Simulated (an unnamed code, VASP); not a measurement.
**Two plane-wave programs on Ga2Sb2CO**

```xyz
6
Lattice="4.3344 0.0000 0.0000 -2.1672 3.7537 0.0000 0.0000 0.0000 23.3197" Properties=species:S:1:pos:R:3 pbc="T T T"
Sb    0.0000    0.0000    4.0000
Sb    0.0000    2.5025    7.6992
Ga    0.0000    2.5025    4.8848
Ga    2.1672    1.2512    8.4697
O     0.2408    4.5878   12.1697
C     0.2408    4.5878   13.3197
```

Alike in both runs: task single point; functional PBE; dispersion D3(BJ); k mesh 6 × 6 × 1; occupations gaussian, width 0.1 eV; no spin polarisation.

|  | VASP | unnamed code |
| --- | --- | --- |
| version | VASP 6.6.1 | unnamed code |
| potentials or method | VASP PAW PBE potentials, release 64 (Sb, Ga_d, O, C) | scalar-relativistic, plane waves, PAW |
| plane-wave cutoff (eV) | 520 | 420 |
| valence electrons in the cell | 46 | 66 |

|  | VASP | unnamed code | unnamed code less VASP |
| --- | --- | --- | --- |
| gap on the k mesh at the Fermi level (eV) | 0.06 | 0.05 | -0.005 |
| least direct gap on the mesh (eV) | 0.12 | 0.12 | +0.005 |
| rms of the force components (eV/Å) | 0.244 | 0.511 | +0.2674 |

One of these differences is far larger than is usual between the two programs; its cause wasn't traced. VASP's potentials hold 46 valence electrons a cell and the unnamed code's 66, so a difference there can come from the potentials and not from the codes.

Spin-orbit coupling is off throughout. Noted on VASP's run: the standard files for N, O and F lose accuracy on very short bonds.

Run times:

- unnamed code: 32 s of wall time on 1 thread of an Arm Neoverse V2, started by `dft run input.yaml --threads 1 --pin off --max-ram 3072MiB --backend cpu --events-out ev --progress --plain --runs-dir out`.

Each time is that of a single run on a host shared with other jobs, which can slow it. A time includes anything else that the run computed. The unnamed code was a development build. These times show the scale of the cost.
